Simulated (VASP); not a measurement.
Set up this calculation in VASP 6.6.1, as the native input.

```
Task                   : single point
Functional             : PBE
Potentials or basis    : VASP PAW PBE potentials, release 64 (Nb_sv, Sb)
Cutoff                 : 500 eV
k mesh                 : 10 × 10 × 10
Occupations            : gaussian, width 0.05 eV
Spin                   : no spin polarisation
Dipole correction      : no
Further INCAR settings : ALGO = Normal; EDIFF = 1e-06; NBANDS = 16
```

The structure of NbSb lies in POSCAR:

```
NbSb
1.0
    0.0000000000      3.0882313029      3.0882313029
    3.0882313029      0.0000000000      3.0882313029
    3.0882313029      3.0882313029      0.0000000000
Nb Sb
1 1
Direct
    0.0000000000      0.0000000000      0.0000000000
    0.2500000000      0.2500000000      0.2500000000
```

The input as run:

INCAR

```
ALGO = Normal
EDIFF = 1E-6
ENCUT = 500
GGA = PE
GGA_COMPAT = False
ISIF = 2
ISMEAR = 0
LASPH = True
LCHARG = True
LELF = True
LREAL = False
LVHAR = True
LWAVE = False
NBANDS = 16
NELM = 120
PREC = Accurate
SIGMA = 0.05
```

KPOINTS

```
k-points
0
Gamma
  10 10 10
```

Potentials or basis: VASP PAW PBE potentials, release 64 (Nb_sv, Sb).

The run is started by

```console
$ cat potpaw_PBE.64/Nb_sv/POTCAR potpaw_PBE.64/Sb/POTCAR > POTCAR
$ mpirun -np 1 vasp_std > vasp.out
```

Results of the run:

```json
{"Pressure": "4.1 GPa", "Band gap on the k mesh": "zero (bands 9 and 10 overlap by 0.35 eV)"}
```

Caveat: the cell stands under pressure; spin-orbit coupling is left out, which moves the levels of the heavy elements.

Run time: 23 s on 1 thread of Intel Xeon 8481C, on a shared host, peak memory 0.2 GiB.
